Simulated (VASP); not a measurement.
Write the native input for VASP 6.6.1 that does the following.

- Task: single point
- Functional: PBE
- Dispersion: D3(BJ)
- Potentials or basis: VASP PAW PBE potentials, release 64 (S, Mo_sv, I)
- Cutoff: 520 eV
- k mesh: 5 × 5 × 1
- Occupations: fermi-dirac, width 0.05 eV
- Spin: no spin polarisation
- Dipole correction: yes
- Further INCAR settings: ALGO = Normal; EDIFF = 1e-06; NBANDS = 72

The structure of Mo2S4I lies in POSCAR:

```
Mo2S4I
1.0
    6.3260014271      0.0000000001      0.0000000000
   -3.1630007136      5.4784779402      0.0000000000
    0.0000000000      0.0000000000     23.7674933650
S Mo I
8 4 2
Direct
    0.6666666667      0.3333333333      0.3365941825
    0.6666666667      0.8333333333      0.3365941825
    0.1666666667      0.3333333333      0.3365941825
    0.1666666667      0.8333333333      0.3365941825
    0.6664145891      0.3335854109      0.4681728596
    0.6664145891      0.8328291782      0.4681728596
    0.1671708218      0.3335854109      0.4681728596
    0.1666666667      0.8333333333      0.4684199896
    0.3332492001      0.1664984002      0.4023996311
    0.3332492001      0.6667507999      0.4023996311
    0.8333333333      0.1666666667      0.4024756563
    0.8335015998      0.6667507999      0.4023996311
    0.5000000000      0.5000000000      0.5957211075
    0.5000000000      0.5000000000      0.7093609548
```

The input as run:

INCAR

```
PREC = Accurate ; ENCUT = 520
EDIFF = 1E-6 ; ISMEAR = -1
SIGMA = 0.05 ; LREAL = F
LASPH = T ; NELM = 80
ALGO = Normal ; ISIF = 2
LWAVE = F ; LCHARG = T
LDIPOL = T ; IDIPOL = 3
DIPOL = 0.5 0.5 0.438 ; GGA = PE
IVDW = 12 ; LELF = T
LVHAR = T ; LVACPOTAV = T
NBANDS = 72
```

KPOINTS

```
regular mesh
0
Gamma
  5 5 1
```

Potentials or basis: VASP PAW PBE potentials, release 64 (S, Mo_sv, I).

Command:

```bash
$ cat potpaw_PBE.64/S/POTCAR potpaw_PBE.64/Mo_sv/POTCAR potpaw_PBE.64/I/POTCAR > POTCAR
$ mpirun -np 1 vasp_std > vasp.out
```

Results of the run:

The largest force is 0.028 eV/Å, the band gap on the k mesh is 1.41 eV (least direct gap 1.45 eV) and the dispersion energy per atom is -0.304 eV.

Caveat: spin-orbit coupling is left out, which moves the levels of the heavy elements.

It took 12 min on 1 thread of Intel(R) Xeon(R) Platinum 8259CL CPU @ 2.50GHz (Skylake/Cascade Lake), with other jobs on the host, peak memory 0.94 GiB.
